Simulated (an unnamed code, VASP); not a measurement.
# Ta2N in VASP and in the unnamed code

```
CELL_PARAMETERS angstrom
3.11286 0.00000 0.00000
-1.55643 2.69582 0.00000
0.00000 0.00000 4.86984
ATOMIC_POSITIONS crystal
Ta 0.33333 0.66667 0.25471
Ta 0.66667 0.33333 0.74529
N 0.00000 0.00000 0.00000
```

Alike in both runs: functional PBEsol; k mesh 10 × 10 × 6; occupations fermi-dirac, width 0.05 eV; non-collinear spin, spin-orbit coupling.

|  | VASP | unnamed code |
| --- | --- | --- |
| version | VASP 6.6.1 | unnamed code |
| potentials or method | VASP PAW PBE potentials, release 64 (Ta_pv, N) | unnamed-code PAW |
| plane-wave cutoff (eV) | 520 | 420 |
| valence electrons in the cell | 27 | 31 |
| task | single point | band structure |

The unnamed code gave:

| Quantity | Value |
| --- | --- |
| pressure (GPa) | -9.5 |
| traceless stress, the component that is largest in VASP (GPa) | 0.63 |
| rms of the force components (eV/Å) | 0.146 |

Q: Which values does VASP return?

A: Pressure (GPa): -8.4; traceless stress, the component that is largest in VASP (GPa): 0.40; rms of the force components (eV/Å): 0.121.

VASP's potentials were made for PBE, not for PBEsol. Atom by atom the forces differ by 0.026 eV/Å (rms over components). The functional is the same, so the differences come from potentials, cutoffs and numerics. VASP's potentials hold 27 valence electrons a cell and the unnamed code's 31, so a difference there can come from the potentials and not from the codes.

How long it took:

|  | VASP | unnamed code |
| --- | --- | --- |
| wall time | not given | 33 s |
| run on | 1 core | 2 threads |
| processor | Intel Xeon Platinum 8375C (Ice Lake) | Intel Xeon at 2.5 GHz (Skylake/Cascade Lake) |
| launch command | `mpirun -np 1 vasp_ncl > vasp.out` | `dft run input.yaml --threads 2 --pin off --max-ram 5632MiB --backend cpu --events-out ev --progress --plain --runs-dir out` |

Each run was timed once on a host shared with other jobs, which can slow it. A time includes anything else that the run computed. The unnamed code was a development build. These times show the scale of the cost.
